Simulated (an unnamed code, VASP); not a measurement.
## One calculation of Ge4Pd, two programs

```
CELL_PARAMETERS angstrom
3.79166 0.00000 0.00000
0.00000 3.79166 0.00000
0.00000 0.00000 7.08039
ATOMIC_POSITIONS crystal
Ge 0.00000 0.50000 0.85194
Ge 0.50000 0.00000 0.85194
Ge 0.00000 0.50000 0.14806
Ge 0.50000 0.00000 0.14806
Pd 0.00000 0.00000 0.00000
```

Alike in both runs: task single point; functional PBE; k mesh 4 × 4 × 4; occupations gaussian, width 0.1 eV; no spin polarisation.

|  | VASP | unnamed code |
| --- | --- | --- |
| version | VASP 6.6.1 | unnamed code |
| potentials or method | VASP PAW PBE potentials, release 64 (Ge_d, Pd) | scalar-relativistic, plane waves, PAW |
| plane-wave cutoff (eV) | 520 | 420 |
| valence electrons in the cell | 66 | 74 |

The unnamed code gave:

```
gap on the k mesh at the Fermi level (eV) : none
rms of the force components (eV/Å)        : 6.419
```

Task: Estimate VASP's values.

Result: gap on the k mesh at the Fermi level (eV): none; rms of the force components (eV/Å): 6.495.

Atom by atom the forces differ by 0.076 eV/Å (rms over components). A gap of «none» marks a metal or a gap that the smearing closes. VASP's potentials hold 66 valence electrons a cell and the unnamed code's 74, so a difference there can come from the potentials and not from the codes.

The k mesh is coarse, so the values compare programs but aren't converged.

How long it took:

|  | VASP | unnamed code |
| --- | --- | --- |
| wall time | not given | 8.8 s |
| run on | 1 core | 1 thread |
| processor | Intel Xeon 6975P-C (Granite Rapids) | Intel Xeon at 2.7 GHz |
| launch command | `mpirun -np 1 vasp_std > vasp.out` | `dft run input.yaml --threads 1 --pin off --max-ram 2560MiB --backend cpu --events-out ev --progress --plain --runs-dir out` |

Each time is that of a single run on a shared host, so it is rough. A run may also have computed things that aren't shown. The unnamed code was a development build. These times show the scale of the cost.
